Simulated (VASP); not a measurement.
A run of VASP 6.6.1 is set up as follows.

File INCAR:

```
SYSTEM = NbN
ALGO = Normal
DIPOL = 0.5 0.5 0.304
EDIFF = 1E-6
ENCUT = 520
GGA = PE
GGA_COMPAT = .FALSE.
IDIPOL = 3
ISIF = 2
ISMEAR = 0
ISPIN = 2
IVDW = 12
LASPH = .TRUE.
LCHARG = .FALSE.
LDIPOL = .TRUE.
LMAXMIX = 4
LORBIT = 11
LREAL = .FALSE.
LWAVE = .FALSE.
MAGMOM = 0 0 0 3
NBANDS = 30
NELM = 200
NELMDL = -8
PREC = Accurate
SIGMA = 0.1
```

KPOINTS

```
k-points
0
G
  9 9 1
  0 0 0
```

File POSCAR:

```
NbN
1.0
    3.1149508386      0.0000000000      0.0000000000
   -1.5574754193      2.6976265578      0.0000000000
    0.0000000000      0.0000000000     19.2644701029
Nb N
2 2
Direct
    0.3333333333      0.6666666667      0.3251825806
    0.6666666667      0.3333333333      0.2076361290
    0.0000000000      0.0000000000      0.2664093548
    0.7777777778      0.2222222222      0.4180997484
```

Potentials or basis: VASP PAW PBE potentials, release 64 (Nb_sv, N).

Command:

```console
$ cat potpaw_PBE.64/Nb_sv/POTCAR potpaw_PBE.64/N/POTCAR > POTCAR
$ mpirun -np 1 vasp_std > vasp.out
```

**Question.** Predict the largest force.

**Answer.** 6.209 eV/Å.

**Question.** What does it give for the dispersion energy per atom?

**Answer.** -0.293 eV.

**Question.** Estimate the band gap on the k mesh.

**Answer.** Zero (filled and empty bands overlap).

**Question.** What does it give for the net moment?

**Answer.** 0.02 μB per cell.

Forces on the atoms (eV/Å):
```
Nb  -0.084  0.048  6.208
Nb  -0.036  0.021 -1.283
N    0.403 -0.233 -0.234
N   -0.284  0.164 -4.691
```

Timing: the PBE+D3(BJ) single point behind this (4 atoms in its input) needed 5.5 min on one MPI rank of AMD EPYC 9R45 (Zen 5). The host was shared with other jobs, which can slow a run.
